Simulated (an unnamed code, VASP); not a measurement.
SiS2 in VASP and in the unnamed code

```
Si S
1.0
     0.00000    2.94697    2.94697
     2.94697    0.00000    2.94697
     2.94697    2.94697    0.00000
Si S
1 2
Direct
  0.00000 0.00000 0.00000
  0.25000 0.25000 0.25000
  0.75000 0.75000 0.75000
```

Alike in both runs: task single point; functional PBE; k mesh 6 × 6 × 6; occupations fermi-dirac, width 0.02 eV; no spin polarisation.

```csv
,VASP,unnamed code
version,VASP 6.6.1,unnamed code
potentials or method,"VASP PAW PBE potentials, release 64 (Si, S)","plane waves, PAW"
plane-wave cutoff (eV),500,420
valence electrons in the cell,16,16
```

```csv
,VASP,unnamed code,unnamed code less VASP
pressure (GPa),0.5,0.6,+0.07
```

Run times:

|  | VASP | unnamed code |
| --- | --- | --- |
| wall time | not given | 0.76 s |
| run on | 1 core | 4 threads |
| processor | Intel Xeon 8259CL | Arm Neoverse N1 |
| launch command | `mpirun -np 1 vasp_std > vasp.out` | `dft run input.yaml --threads 4 --pin off --max-ram 3686MiB --backend cpu --events-out ev --progress --plain --runs-dir out` |

Each run was timed once on a host shared with other jobs, which can slow it. A time includes anything else that the run computed. The unnamed code was a development build. These times show the scale of the cost.
